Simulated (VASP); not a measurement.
# LaB6 in VASP: further runs, part 2 of 2

VASP 6.6.1. The steps go on from the part before.

## (3) Relaxation of cell and atoms, PBE

This run uses another cell than the first one, of 12.89 Å³/atom.

INCAR

```
PREC = Accurate ; ENCUT = 500
EDIFF = 1E-7 ; ISMEAR = 0
SIGMA = 0.2 ; LREAL = False
LASPH = True ; NELM = 200
ALGO = Normal ; ISIF = 3
LWAVE = False ; LCHARG = False
GGA = PE ; IBRION = 2
NSW = 36 ; EDIFFG = -0.08
GGA_COMPAT = False ; NELMIN = 4
LMAXMIX = 6
```

KPOINTS

```
Automatic mesh
0
Gamma
  4 4 4
```

POSCAR

```
LaB6
1.0
    4.4848224900      0.0000000000      0.0000000000
    0.0000000000      4.4848224900      0.0000000000
    0.0000000000      0.0000000000      4.4848224900
La B
1 6
Direct
    0.0000000000      0.0000000000      0.0000000000
    0.0000000000      0.5000000000      0.5000000000
    0.5000000000      0.0000000000      0.5000000000
    0.5000000000      0.5000000000      0.0000000000
    0.5000000000      0.0000000000      0.0000000000
    0.0000000000      0.5000000000      0.0000000000
    0.0000000000      0.0000000000      0.5000000000
```

Potentials or basis: VASP PAW PBE potentials, release 64 (La, B).

On the command line:

```bash
$ cat potpaw_PBE.64/La/POTCAR potpaw_PBE.64/B/POTCAR > POTCAR
$ mpirun -np 1 vasp_std > vasp.out
```

Wall time 75 s (1 thread of Intel Xeon (Emerald Rapids), shared host); peak memory 0.22 GiB.

It converged, with:

```
Free energy                           : -31.2525 eV
Relaxed volume                        : 11.08 Å³/atom
Relaxed cell                          : a = 4.264 Å, b = 4.264 Å, c = 4.264 Å, α = 90.00°, β = 90.00°, γ = 90.00°
Space group after relaxing (to 0.1 Å) : Pm-3m (No. 221)
Energy gained by relaxing             : 75.7 meV/atom
Ionic steps                           : 3
Pressure after relaxing               : -0.1 GPa
Band gap on the k mesh                : zero (an odd number of electrons rules out a gap without spin polarisation)
```

Step by step:
```
step  energy change (eV)  largest force (eV/Å)  pressure (GPa)  volume (Å³)
   1              0.0000                0.0000          -11.67        90.21
   2             -0.5252                0.0000           -1.35        78.50
   3             -0.5296                0.0000           -0.07        77.53
```

Final structure:
```yaml
crystal:
  lattice:
    - [4.26399, 0.00000, 0.00000]
    - [0.00000, 4.26399, 0.00000]
    - [0.00000, 0.00000, 4.26399]
  atoms:
    - { symbol: La, position: [0.00000, 0.00000, 0.00000] }
    - { symbol: B, position: [0.00000, 0.50000, 0.50000] }
    - { symbol: B, position: [0.50000, 0.00000, 0.50000] }
    - { symbol: B, position: [0.50000, 0.50000, 0.00000] }
    - { symbol: B, position: [0.50000, 0.00000, 0.00000] }
    - { symbol: B, position: [0.00000, 0.50000, 0.00000] }
    - { symbol: B, position: [0.00000, 0.00000, 0.50000] }
```

Levels at points of the mesh, in eV from the Fermi level:
```csv
k point,band 13,band 14,band 15,band 16,band 17,band 18
"(0.00, 0.00, 0.00)",-3.33,-1.18,-1.18,1.05,1.47,1.47
"(0.50, 0.00, 0.00)",-3.03,-2.42,-0.67,1.76,1.76,1.79
"(0.50, 0.50, 0.00)",-3.21,-1.85,-0.85,-0.08,1.38,2.14
"(0.50, 0.50, 0.50)",-3.14,-0.06,1.57,1.57,1.57,2.19
```

Caveat: spin-orbit coupling is left out, which moves the levels of the heavy elements; an odd number of electrons without spin polarisation forces a metal; a magnetic or distorted state may lie lower.

## (4) Single point, PBE

INCAR

```
ALGO = Normal
EDIFF = 1E-6
ENCUT = 500
GGA = PE
GGA_COMPAT = F
ISIF = 2
ISMEAR = 0
LASPH = T
LCHARG = T
LELF = T
LMAXMIX = 6
LREAL = F
LVHAR = T
LWAVE = F
NBANDS = 42
NELM = 200
PREC = Accurate
SIGMA = 0.2
```

KPOINTS

```
k-points
0
Gamma
  3 3 4
```

POSCAR

```
LaB6
1.0
    5.8742225468      0.0000000000      0.0000000000
    0.0000000000      5.8742225468      0.0000000000
    0.0000000000      0.0000000000      4.1618560343
La B
2 12
Direct
    0.0000000000      0.5000000000      0.5000000000
    0.5000000000      0.0000000000      0.5000000000
    0.1501361360      0.1500940332      0.0000000000
    0.3499059668      0.3498638640      0.0000000000
    0.5000000000      0.5000000000      0.2998050331
    0.5000000000      0.5000000000      0.7001949669
    0.3498638640      0.6500940332      0.0000000000
    0.1500940332      0.8498638640      0.0000000000
    0.8499059668      0.1501361360      0.0000000000
    0.6501361360      0.3499059668      0.0000000000
    0.8498638640      0.8499059668      0.0000000000
    0.6500940332      0.6501361360      0.0000000000
    0.0000000000      0.0000000000      0.7001949669
    0.0000000000      0.0000000000      0.2998050331
```

On the command line:

```bash
$ cat potpaw_PBE.64/La/POTCAR potpaw_PBE.64/B/POTCAR > POTCAR
$ mpirun -np 1 vasp_std > vasp.out
```

Run time: 2.3 min. Hardware: 1 thread of Intel Xeon 8481C, shared host; peak memory 0.26 GiB.

The run converged. Its results:

* Free energy: -97.9642 eV
* Pressure: -0.1 GPa
* Largest force: 0.038 eV/Å
* Band gap on the k mesh: zero (bands 29 and 30 overlap by 1.74 eV)

Forces in eV/Å, atoms in the order of the input:
```
La   0.000  0.000  0.000
La   0.000  0.000  0.000
B    0.024  0.025  0.000
B   -0.025 -0.024  0.000
B    0.000  0.000 -0.038
B    0.000  0.000  0.038
B   -0.024  0.025  0.000
B    0.025 -0.024  0.000
B   -0.025  0.024  0.000
B    0.024 -0.025  0.000
B   -0.024 -0.025  0.000
B    0.025  0.024  0.000
B    0.000  0.000  0.038
B    0.000  0.000 -0.038
```

Stress tensor (GPa, compression positive):
```
-0.12  0.00  0.00
 0.00 -0.12  0.00
 0.00  0.00  0.08
```

Levels at points of the mesh, in eV from the Fermi level:
```
           k point  band 26  band 27  band 28  band 29  band 30  band 31  band 32  band 33
(0.00, 0.00, 0.00)    -1.85    -1.85    -1.82     0.24     0.26     0.26     1.07     1.07
(0.00, 0.00, 0.50)    -2.38    -2.36    -2.36    -1.44     1.51     1.52     1.62     1.62
```

Caveat: the k points lie up to 0.38 Å⁻¹ apart, too coarse for converged energies and pressures of a metal; spin-orbit coupling is left out, which moves the levels of the heavy elements.

## (5) Single point, PBE (10.55 Å³/atom)

This run uses another cell than the first one, of 10.55 Å³/atom.

INCAR

```
SYSTEM = LaB6
ALGO = Normal
EDIFF = 1E-6
ENCUT = 500
GGA = PE
GGA_COMPAT = .False.
ISIF = 2
ISMEAR = 0
LASPH = .True.
LCHARG = .True.
LELF = .True.
LMAXMIX = 6
LREAL = .False.
LVHAR = .True.
LWAVE = .False.
NBANDS = 24
NELM = 200
PREC = Accurate
SIGMA = 0.1
```

KPOINTS

```
k-points
0
Gamma
  8 8 8
  0 0 0
```

POSCAR

```
LaB6
1.0
    4.1960127628      0.0000000000      0.0000000000
    0.0000000000      4.1960127628      0.0000000000
    0.0000000000      0.0000000000      4.1960127628
La B
1 6
Direct
    0.5000000000      0.5000000000      0.5000000000
    0.7002591483      0.0000000000      0.0000000000
    0.2997408517      0.0000000000      0.0000000000
    0.0000000000      0.0000000000      0.7002591483
    0.0000000000      0.0000000000      0.2997408517
    0.0000000000      0.2997408517      0.0000000000
    0.0000000000      0.7002591483      0.0000000000
```

On the command line:

```bash
$ cat potpaw_PBE.64/La/POTCAR potpaw_PBE.64/B/POTCAR > POTCAR
$ mpirun -np 1 vasp_std > vasp.out
```

Run time: 49 s. Hardware: 1 thread of Intel Xeon 8481C, shared host; peak memory 0.22 GiB.

It converged, with:

```
Free energy            : -49.0197 eV
Pressure               : -4.9 GPa
Largest force          : 0.015 eV/Å
Band gap on the k mesh : zero (an odd number of electrons rules out a gap without spin polarisation)
```

Forces on the atoms (eV/Å):
```
La   0.000  0.000  0.000
B   -0.015  0.000  0.000
B    0.015  0.000  0.000
B    0.000  0.000 -0.015
B    0.000  0.000  0.015
B    0.000  0.015  0.000
B    0.000 -0.015  0.000
```

Levels at points of the mesh, in eV from the Fermi level:
```tsv
k point	band 12	band 13	band 14	band 15	band 16	band 17
(0.00, 0.00, 0.00)	-1.79	-1.79	-1.79	0.27	0.27	0.27
(0.50, 0.00, 0.00)	-3.36	-3.09	-2.33	-1.42	1.42	1.56
(0.50, 0.50, 0.00)	-4.29	-2.80	-2.80	1.01	1.01	1.86
(0.50, 0.50, 0.50)	-2.33	-2.33	-2.33	1.42	1.69	1.69
```

Caveat: the cell stands under tension; spin-orbit coupling is left out, which moves the levels of the heavy elements; an odd number of electrons without spin polarisation forces a metal; a magnetic or distorted state may lie lower.

## (6) Overview

```tsv
task	cell	k mesh	smearing	gap on the mesh (eV)	pressure (GPa)	largest force (eV/Å)
single point	a = 4.155 Å, 7 atoms, atomic positions A	6 × 6 × 6	gaussian 0.2 eV	none	0.0	0.02
relaxation of cell and atoms	relaxed from a = 4.485 Å, 7 atoms, atomic positions B	4 × 4 × 4	gaussian 0.2 eV	none	-0.1	-
single point	a = 5.874, b = 5.874, c = 4.162 Å, 14 atoms, atomic positions C	3 × 3 × 4	gaussian 0.2 eV	none	-0.1	0.04
single point	a = 4.196 Å, 7 atoms, atomic positions D	8 × 8 × 8	gaussian 0.1 eV	none	-4.9	0.02
```

Alike in all rows: level PBE; potentials or basis VASP PAW PBE potentials, release 64 (La, B); no spin polarisation; cutoff (eV) 500.

Caveats: some runs use coarse meshes; spin-orbit coupling is left out, which moves the levels of the heavy elements; an odd number of electrons without spin polarisation forces a metal (at least some runs); a magnetic or distorted state may lie lower (at least some runs); the cell stands under tension (at least some runs).

Absolute energies hang on the potentials; compare differences alone.
